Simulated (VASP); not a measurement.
# MnS (Rambergite) (P6_3mc) in VASP: a series of runs

Aim: see how the results for MnS (Rambergite) move with the level of theory and the settings. Levels: PBE, r2SCAN, PBE+U. Tasks: single point.

All numbers are computed with VASP 6.6.1; they aren't measurements. Logs are shortened: lines on timing, memory, paths and dates and some standing lists are left out, and cuts for length are marked.

## Step 1: The cell of the first run

The structure is hexagonal, space group P6_3mc (No. 186). Conventional cell: a = 3.976 Å, b = 3.976 Å, c = 6.432 Å, α = 90.00°, β = 90.00°, γ = 120.00°. Mn (site symmetry 3m) has 4 S at 2.41 to 2.48 Å within 3.2 Å. S (site symmetry 3m) has 4 Mn at 2.41 to 2.48 Å within 3.2 Å.

## Step 2: Single point, PBE

The input, INCAR:

```
SYSTEM = MnS
  PREC = Accurate
  ENCUT = 520
  EDIFF = 1E-6
  ISMEAR = -1
  SIGMA = 0.05
  LREAL = .False.
  LASPH = .True.
  NELM = 100
  ALGO = Normal
  ISIF = 2
  LWAVE = .False.
  LCHARG = .False.
  GGA = PE
  NBANDS = 27
```

The input, KPOINTS:

```
regular mesh
0
Gamma
  8 8 5
  0 0 0
```

The input, POSCAR:

```
MnS
1.0
    3.9760000000      0.0000000000      0.0000000000
   -1.9880000000      3.4433170100      0.0000000000
    0.0000000000      0.0000000000      6.4320000000
Mn S
2 2
Direct
    0.3333333300      0.6666666700      0.0000000000
    0.6666666700      0.3333333300      0.5000000000
    0.3333333300      0.6666666700      0.3850000000
    0.6666666700      0.3333333300      0.8850000000
```

Potentials or basis: VASP PAW PBE potentials, release 64 (Mn_pv, S).

The run is started by

```bash
> cat potpaw_PBE.64/Mn_pv/POTCAR potpaw_PBE.64/S/POTCAR > POTCAR
> mpirun -np 1 vasp_std > vasp.out
```

OUTCAR:

```text
SYSTEM = MnS
   PREC = Accurate
   ENCUT = 520
   EDIFF = 1E-6
   ISMEAR = -1
   LREAL = .False.
   LASPH = .True.
   NELM = 100
   ISIF = 2
   GGA = PE

 ion  position               nearest neighbor table
   1  0.333  0.667  0.000-   4 2.41   4 2.41   4 2.41   3 2.48
   2  0.667  0.333  0.500-   3 2.41   3 2.41   3 2.41   4 2.48
   3  0.333  0.667  0.385-   2 2.41   2 2.41   2 2.41   1 2.48
   4  0.667  0.333  0.885-   1 2.41   1 2.41   1 2.41   2 2.48

  LATTYP: Found a hexagonal cell.
 ALAT       =     3.9760000000
 C/A-ratio  =     1.6177062374

  Lattice vectors:

 A1 = (   3.9760000000,   0.0000000000,   0.0000000000)
 A2 = (  -1.9880000000,   3.4433170100,   0.0000000000)
 A3 = (   0.0000000000,   0.0000000000,   6.4320000000)

Analysis of symmetry for initial positions (statically):
=====================================================================
 Subroutine PRICEL returns:
 Original cell was already a primitive cell.

 Routine SETGRP: Setting up the symmetry group for a
 hexagonal supercell.

 Subroutine GETGRP returns: Found 12 space group operations
 (whereof  6 operations were pure point group operations)
 out of a pool of 24 trial point group operations.

The static configuration has the point symmetry C_3v.
 The point group associated with its full space group is C_6v.

Analysis of symmetry for dynamics (positions and initial velocities):
=====================================================================
 Subroutine PRICEL returns:
 Original cell was already a primitive cell.

 Routine SETGRP: Setting up the symmetry group for a
 hexagonal supercell.

 Subroutine GETGRP returns: Found 12 space group operations
 (whereof  6 operations were pure point group operations)
 out of a pool of 24 trial point group operations.

The dynamic configuration has the point symmetry C_3v.
 The point group associated with its full space group is C_6v.

 Subroutine INISYM returns: Found 12 space group operations
 (whereof  6 operations are pure point group operations),
 and found     1 'primitive' translations

----------------------------------------------------------------------------------------

                                     Primitive cell

  volume of cell :      88.0581

[... 83 lines left out ...]
   PREC   = accura    normal or accurate (medium, high low for compatibility)
   ISTART =      0    job   : 0-new  1-cont  2-samecut
   ICHARG =      2    charge: 1-file 2-atom 10-const
   ISPIN  =      1    spin polarized calculation?
   LNONCOLLINEAR =      F non collinear calculations
   LSORBIT =      F    spin-orbit coupling
   LASPH  =      T    aspherical Exc in radial PAW
   ENCUT  =  520.0 eV  38.22 Ry    6.18 a.u.   7.39  7.39 11.96*2*pi/ulx,y,z
   NELM   =    100;   NELMIN=  2; NELMDL= -5     # of ELM steps
   EDIFF  = 0.1E-05   stopping-criterion for ELM
   LREAL  =      F    real-space projection
   EDIFFG = 0.1E-04   stopping-criterion for IOM
   NSW    =      0    number of steps for IOM
   IBRION =     -1    ionic relax: 0-MD 1-quasi-New 2-CG
   NFREE  =      0    steps in history (QN), initial steepest desc. (CG)
   ISIF   =      2    stress and relaxation
   ISYM   =      2    0-nonsym 1-usesym 2-fastsym
   POTIM  = 0.5000    time-step for ionic-motion
   TEBEG  =    0.0;   TEEND  =   0.0 temperature during run
   PSTRESS=    0.0 pullay stress
   NELECT =      38.0000    total number of electrons
   NUPDOWN=      -1.0000    fix difference up-down
   EMIN   =  10.00;   EMAX   =-10.00  energy-range for DOS
   EFERMI =   0.00;   METHOD = LEGACY
   ISMEAR =    -1;   SIGMA  =   0.05  broadening in eV -4-tet -1-fermi 0-gaus
   EFERMI_NEDOS =   21; number of points for ismear=-14 and -15
   IALGO  =     38    algorithm
   IMIX   =      4    mixing-type and parameters
     AMIX     =   0.40;   BMIX     =  1.00
     AMIX_MAG =   1.60;   BMIX_MAG =  1.00
  volume/ion in A,a.u.               =      22.01       148.56
  Fermi-wavevector in a.u.,A,eV,Ry     =   1.237123  2.337824 20.823354  1.530473
  Thomas-Fermi vector in A             =   2.371703
   LORBIT       =      0    0 simple, 1 ext, 2 COOP (PROOUT), +10 PAW based schemes
   GGA     = PE    functional components
   LHFCALC =     F    Hartree Fock is set to
   AEXX    =    0.0000 exact exchange contribution
   IVDW    =     0    specifies the selected vdW correction
   LEPSILON=     F    determine dielectric tensor
   LRPA    =     F    only Hartree local field effects (RPA)
 non-spin polarized calculation
  energy-cutoff  :      520.00
  volume of cell :       88.06
 maximum number of plane-waves:      2406
 NGX is ok and might be reduce to    30
   NGX = 15   NGY = 15   NGZ = 23

 number of electron      37.9999993 magnetization

 Free energy of the ion-electron system (eV)
  ---------------------------------------------------
  ext. energy  EPLUGINS =         0.00000000
  ---------------------------------------------------
  free energy    TOTEN  =       -24.80753104 eV

  energy without entropy =      -24.74194381  energy(sigma->0) =      -24.77473743

 E-fermi :   3.8341     XC(G=0):  -9.3942

 val. band max:        3.8324830256   @ k =   0.3750   0.2500   0.0000
 cond. band min:       3.8460562830   @ k =   0.1250   0.1250   0.2000
 fundamental gap:      0.0135732574
 Fermi energy:         3.8340586093

 k-point     1 :       0.0000    0.0000    0.0000
  band No.  band energies     occupation
      1     -43.9086      2.00000
      2     -43.9047      2.00000
      3     -43.8818      2.00000
      4     -43.8818      2.00000
      5     -43.8812      2.00000
      6     -43.8812      2.00000
[... 709 lines left out ...]
     26       8.4278      0.00000
     27       9.9201      0.00000

 [... further k-points ...]
[... 5 lines left out ...]
  --------------------------------------------------------------------------------------
  -------------------------------------------------------------------------------------
  Total      -11.3101568    -11.3101568    -10.5761820      0.0000000      0.0000000      0.0000000
  in kB     -205.7831394   -205.7831400   -192.4288024      0.0000000      0.0000000      0.0000000
  external PRESSURE =    -201.3316939 kB  Pullay stress =       0.0000000 kB

 VOLUME and BASIS-vectors are now :
 -----------------------------------------------------------------------------
  energy-cutoff  :      520.00
  volume of cell :       88.06
      direct lattice vectors                 reciprocal lattice vectors
     3.976000000  0.000000000  0.000000000     0.251509054  0.145208820  0.000000000
    -1.988000000  3.443317010  0.000000000     0.000000000  0.290417640  0.000000000
     0.000000000  0.000000000  6.432000000     0.000000000  0.000000000  0.155472637

 POSITION                                       TOTAL-FORCE (eV/Angst)
 -----------------------------------------------------------------------------------
     -0.00000      2.29554      0.00000        -0.000000      0.000000      0.190119
      1.98800      1.14777      3.21600        -0.000000     -0.000000      0.190119
     -0.00000      2.29554      2.47632         0.000000     -0.000000     -0.190119
      1.98800      1.14777      5.69232        -0.000000      0.000000     -0.190119
 -----------------------------------------------------------------------------------
    total drift:                               -0.000020      0.000011      0.000073

  FREE ENERGIE OF THE ION-ELECTRON SYSTEM (eV)
  ---------------------------------------------------
  free  energy   TOTEN  =       -24.8075310441 eV

  energy  without entropy=      -24.7419438097  energy(sigma->0) =      -24.77473743
```

Wall time 1.7 min (1 thread of Oxide Virtual Turin-like, shared host); peak memory 0.19 GiB.

Results:

| Property | Result |
| --- | --- |
| Free energy | -24.8075 eV |
| Pressure | -20.1 GPa |
| Largest force | 0.190 eV/Å |
| Band gap on the k mesh | zero (band 19 reaches 4.30 eV, above the bottom of band 20 at 3.63 eV) |

Forces on the atoms (eV/Å):
```
Mn   0.000  0.000  0.190
Mn   0.000  0.000  0.190
S    0.000  0.000 -0.190
S    0.000  0.000 -0.190
```

Stress tensor (GPa, compression positive):
```
-20.58   0.00   0.00
  0.00 -20.58   0.00
  0.00   0.00 -19.24
```

Levels at points of the mesh, in eV from the Fermi level:
```csv
k point,band 15,band 16,band 17,band 18,band 19,band 20,band 21,band 22,band 23,band 24
"(0.00, 0.00, 0.00)",-0.58,-0.58,-0.23,-0.23,-0.12,1.23,1.23,1.65,2.03,2.05
"(0.50, 0.00, 0.00)",-0.80,-0.62,-0.34,-0.28,-0.20,-0.10,0.14,0.25,0.99,0.99
```

Caveat: the run has no spin polarisation; semilocal functionals often make such compounds metallic where correlation or magnetic order opens a gap, which also shifts bond lengths.

## Step 3: Single point, r2SCAN

POSCAR is that of step 2.

The input, INCAR.step1:

```
SYSTEM = MnS
PREC     = Accurate       ! precision mode
ENCUT    = 520            ! plane-wave cutoff, eV
ISMEAR   = -1             ! smearing method
SIGMA    = 0.05           ! smearing width, eV
LREAL    = .False.        ! projectors in reciprocal space
LASPH    = .True.         ! aspherical terms in the spheres
NELM     = 100            ! most SCF steps
NBANDS   = 27             ! bands
GGA      = PE             ! functional
ALGO     = Normal         ! electronic algorithm
EDIFF    = 1E-4           ! SCF threshold, eV
LWAVE    = .True.         ! write WAVECAR
LCHARG   = .False.        ! write CHGCAR
```

The input, INCAR.step2:

```
SYSTEM = MnS
PREC     = Accurate       ! precision mode
ENCUT    = 520            ! plane-wave cutoff, eV
EDIFF    = 1E-7           ! SCF threshold, eV
ISMEAR   = -1             ! smearing method
SIGMA    = 0.05           ! smearing width, eV
LREAL    = .False.        ! projectors in reciprocal space
LASPH    = .True.         ! aspherical terms in the spheres
NELM     = 100            ! most SCF steps
ALGO     = Normal         ! electronic algorithm
ISIF     = 2              ! what is computed and relaxed
LWAVE    = .False.        ! write WAVECAR
LCHARG   = .True.         ! write CHGCAR
METAGGA  = R2SCAN         ! meta-GGA
LMIXTAU  = .True.       
LELF     = .True.         ! ELF
LVHAR    = .True.       
NBANDS   = 27             ! bands
ISTART   = 1
```

The input, KPOINTS:

```
Automatic mesh
0
Gamma
  8 8 5
  0 0 0
```

Potentials or basis: VASP PAW PBE potentials, release 64 (Mn_pv, S).

The run is started by

```bash
> cat potpaw_PBE.64/Mn_pv/POTCAR potpaw_PBE.64/S/POTCAR > POTCAR
> cp INCAR.step1 INCAR
> mpirun -np 1 vasp_std > vasp.out
> cp INCAR.step2 INCAR
> mpirun -np 1 vasp_std > vasp.out
```

Run time: 5.6 min. Hardware: 1 thread of Oxide Virtual Turin-like, shared host; peak memory 0.21 GiB.

It converged, with:

```
Free energy            : -43.6313 eV
Pressure               : -20.7 GPa
Largest force          : 0.081 eV/Å
Band gap on the k mesh : zero (band 19 reaches 4.63 eV, above the bottom of band 20 at 3.60 eV)
```

Forces on the atoms (eV/Å):
```
Mn   0.000  0.000 -0.081
Mn   0.000  0.000 -0.081
S    0.000  0.000  0.081
S    0.000  0.000  0.081
```

Stress tensor (GPa, compression positive):
```
-21.30   0.00   0.00
  0.00 -21.30   0.00
  0.00   0.00 -19.63
```

Levels at points of the mesh, in eV from the Fermi level:
```csv
k point,band 15,band 16,band 17,band 18,band 19,band 20,band 21,band 22,band 23,band 24
"(0.00, 0.00, 0.00)",-0.91,-0.91,-0.54,-0.54,0.22,1.33,1.33,1.95,2.20,2.20
"(0.50, 0.00, 0.00)",-0.80,-0.71,-0.59,-0.43,-0.20,-0.14,0.25,0.39,1.06,1.08
```

Caveat: the PAW data sets were made with another functional, which shifts forces and pressure a little; the run has no spin polarisation; semilocal functionals often make such compounds metallic where correlation or magnetic order opens a gap, which also shifts bond lengths.

## Step 4: Single point, PBE+U

The input, INCAR:

```
PREC = Accurate
ENCUT = 520
EDIFF = 1E-6
ISMEAR = -1
SIGMA = 0.05
LREAL = F
LASPH = T
NELM = 150
ALGO = Normal
ISIF = 2
LWAVE = F
LCHARG = F
LMAXMIX = 4
LDAU = T
LDAUTYPE = 2
LDAUL = 2 -1
LDAUU = 4 0
LDAUJ = 0 0
LDAUPRINT = 1
GGA = PE
NBANDS = 27
```

The input, KPOINTS:

```
Automatic mesh
0
Gamma
  8 8 5
```

POSCAR is that of step 3.

Potentials or basis: VASP PAW PBE potentials, release 64 (Mn_pv, S).

The run is started by

```bash
> cat potpaw_PBE.64/Mn_pv/POTCAR potpaw_PBE.64/S/POTCAR > POTCAR
> mpirun -np 1 vasp_std > vasp.out
```

OUTCAR:

```text
PREC = Accurate
   ENCUT = 520
   EDIFF = 1E-6
   ISMEAR = -1
   LREAL = F
   LASPH = T
   NELM = 150
   ISIF = 2
   GGA = PE

 ion  position               nearest neighbor table
   1  0.333  0.667  0.000-   4 2.41   4 2.41   4 2.41   3 2.48
   2  0.667  0.333  0.500-   3 2.41   3 2.41   3 2.41   4 2.48
   3  0.333  0.667  0.385-   2 2.41   2 2.41   2 2.41   1 2.48
   4  0.667  0.333  0.885-   1 2.41   1 2.41   1 2.41   2 2.48

  LATTYP: Found a hexagonal cell.
 ALAT       =     3.9760000000
[... 982 lines left out ...]
     26       8.5801      0.00000
     27       9.9139      0.00000

 [... further k-points ...]
[... 5 lines left out ...]
  --------------------------------------------------------------------------------------
  -------------------------------------------------------------------------------------
  Total       -7.7776202     -7.7776202     -5.8284990      0.0000000     -0.0000000      0.0000000
  in kB     -141.5102487   -141.5102491   -106.0468789      0.0000000     -0.0000000      0.0000000
  external PRESSURE =    -129.6891255 kB  Pullay stress =       0.0000000 kB

 VOLUME and BASIS-vectors are now :
 -----------------------------------------------------------------------------
  energy-cutoff  :      520.00
  volume of cell :       88.06
      direct lattice vectors                 reciprocal lattice vectors
     3.976000000  0.000000000  0.000000000     0.251509054  0.145208820  0.000000000
    -1.988000000  3.443317010  0.000000000     0.000000000  0.290417640  0.000000000
     0.000000000  0.000000000  6.432000000     0.000000000  0.000000000  0.155472637

 POSITION                                       TOTAL-FORCE (eV/Angst)
 -----------------------------------------------------------------------------------
     -0.00000      2.29554      0.00000         0.000000     -0.000000     -0.201453
      1.98800      1.14777      3.21600        -0.000000      0.000000     -0.201453
     -0.00000      2.29554      2.47632         0.000000     -0.000000      0.201453
      1.98800      1.14777      5.69232        -0.000000      0.000000      0.201453
 -----------------------------------------------------------------------------------
    total drift:                               -0.000020      0.000011      0.000482

  FREE ENERGIE OF THE ION-ELECTRON SYSTEM (eV)
  ---------------------------------------------------
  free  energy   TOTEN  =       -17.5350256209 eV

  energy  without entropy=      -17.5144600568  energy(sigma->0) =      -17.52474284
```

OSZICAR:

```text
N       E                     dE             d eps       ncg     rms          rms(c)
DAV:   1     0.367188268734E+03    0.36719E+03   -0.21236E+04  1748   0.145E+03
DAV:   2     0.114440916336E+02   -0.35574E+03   -0.34395E+03  1640   0.393E+02
[... 11 lines left out ...]
DAV:  14    -0.175342221936E+02   -0.24406E-02   -0.68182E-03  2250   0.381E-01    0.115E-01
DAV:  15    -0.175340558439E+02    0.16635E-03   -0.69943E-03  2002   0.450E-01    0.172E-01
DAV:  16    -0.175349466623E+02   -0.89082E-03   -0.16209E-03  1693   0.353E-01    0.344E-02
DAV:  17    -0.175350176173E+02   -0.70955E-04   -0.30857E-04  1923   0.107E-01    0.203E-02
DAV:  18    -0.175350246708E+02   -0.70535E-05   -0.13907E-05  1500   0.320E-02    0.855E-03
DAV:  19    -0.175350256209E+02   -0.95010E-06   -0.33173E-06   989   0.107E-02
   1 F= -.17535026E+02 E0= -.17524743E+02  d E =-.205656E-01
```

It took 93 s on 1 thread of Oxide Virtual Turin-like, shared host; peak memory 0.19 GiB.

Results:

```yaml
Free_energy: -17.5350 eV
Pressure: -13.0 GPa
Largest_force: 0.201 eV/Å
Band_gap_on_the_k_mesh: zero (band 19 reaches 5.51 eV, above the bottom of band 20 at 3.80 eV)
```

Forces in eV/Å, atoms in the order of the input:
```
Mn   0.000  0.000 -0.201
Mn   0.000  0.000 -0.201
S    0.000  0.000  0.201
S    0.000  0.000  0.201
```

Eigenvalues of the final occupation matrices:
```csv
site,spin,trace,eigenvalues
site 1 d,1,2.54,0.12 0.32 0.32 0.89 0.89
site 1 d,2,2.54,0.12 0.32 0.32 0.89 0.89
site 2 d,1,2.54,0.12 0.32 0.32 0.89 0.89
site 2 d,2,2.54,0.12 0.32 0.32 0.89 0.89
```

Caveat: the run has no spin polarisation; U without spin polarisation on a metal has little footing. Spin polarisation is off, so any magnetic state and its effect on volume and gap are missing.

## Step 5: Single point, PBE, collinear spin, ferromagnetic start

The input, INCAR:

```
SYSTEM = MnS
PREC = Accurate
ENCUT = 520
EDIFF = 1E-6
ISMEAR = -1
SIGMA = 0.05
LREAL = .FALSE.
LASPH = .TRUE.
NELM = 150
ALGO = Normal
ISIF = 2
LWAVE = .FALSE.
LCHARG = .FALSE.
ISPIN = 2
MAGMOM = 4.5 4.5 0 0
LORBIT = 11
LMAXMIX = 4
GGA = PE
NBANDS = 31
```

The input, KPOINTS:

```
Automatic mesh
0
G
  8 8 5
  0 0 0
```

POSCAR is that of step 4.

The run is started by

```bash
> cat potpaw_PBE.64/Mn_pv/POTCAR potpaw_PBE.64/S/POTCAR > POTCAR
> mpirun -np 1 vasp_std > vasp.out
```

Run time: 3.2 min. Hardware: 1 thread of Oxide Virtual Turin-like, shared host; peak memory 0.26 GiB.

Results (log left out):

| Quantity | Value |
| --- | --- |
| Free energy | -28.1834 eV |
| Pressure | 1.3 GPa |
| Largest force | 0.187 eV/Å |
| Net moment | 9.92 μB per cell |
| Site moments | Mn +4.35; S +0.10 μB |
| Valence electrons inside the program's atomic spheres | Mn 11.37; S 3.77 |

Forces in eV/Å, atoms in the order of the input:
```
Mn   0.000  0.000  0.187
Mn   0.000  0.000  0.187
S    0.000  0.000 -0.187
S    0.000  0.000 -0.187
```

Stress tensor (GPa, compression positive):
```
1.88 0.00 0.00
0.00 1.88 0.00
0.00 0.00 0.06
```

Levels at points of the mesh, in eV from the Fermi level:
Spin up:
```
           k point  band 21  band 22  band 23  band 24  band 25  band 26  band 27  band 28
(0.00, 0.00, 0.00)    -0.73    -0.05     0.19     0.19     1.00     2.58     5.68     5.68
(0.50, 0.00, 0.00)    -2.48    -2.22    -1.24    -0.94     3.42     3.57     4.26     6.26
```
Spin down:
```csv
k point,band 11,band 12,band 13,band 14,band 15,band 16,band 17,band 18
"(0.00, 0.00, 0.00)",-3.41,-3.37,-3.37,-3.16,0.55,0.55,0.99,1.03
"(0.50, 0.00, 0.00)",-3.99,-3.46,-3.36,-3.25,0.06,0.41,0.66,0.86
```

Caveat: semilocal functionals often make such compounds metallic where correlation or magnetic order opens a gap, which also shifts bond lengths; only a ferromagnetic start was run, and an antiferromagnetic order may lie lower in energy.

## Step 6: The runs side by side

```csv
level,spin,U,gap on the mesh (eV),pressure (GPa),largest force (eV/Å)
PBE,off,-,none,-20.1,0.19
r2SCAN,off,-,none,-20.7,0.08
PBE+U,off,Mn d U = 4.0 eV,none,-13.0,0.20
PBE,"collinear, ferromagnetic start",-,none,1.3,0.19
```

Alike in all rows: task single point; potentials or basis VASP PAW PBE potentials, release 64 (Mn_pv, S); cell as given; k mesh 8 × 8 × 5; cutoff (eV) 520; smearing fermi-dirac 0.05 eV.

Every run on the cell as given and a fine mesh finds a metal. The pressure there spans -20.7 GPa (r2SCAN) to 1.3 GPa (PBE); a positive pressure means that this level wants a larger cell, a negative one a smaller.

Caveats: semilocal functionals often make such compounds metallic where correlation or magnetic order opens a gap, which also shifts bond lengths (some runs); the PAW data sets were made with another functional, which shifts forces and pressure a little (some runs); U without spin polarisation on a metal has little footing (some runs).

Absolute energies hang on the potentials; compare differences alone.
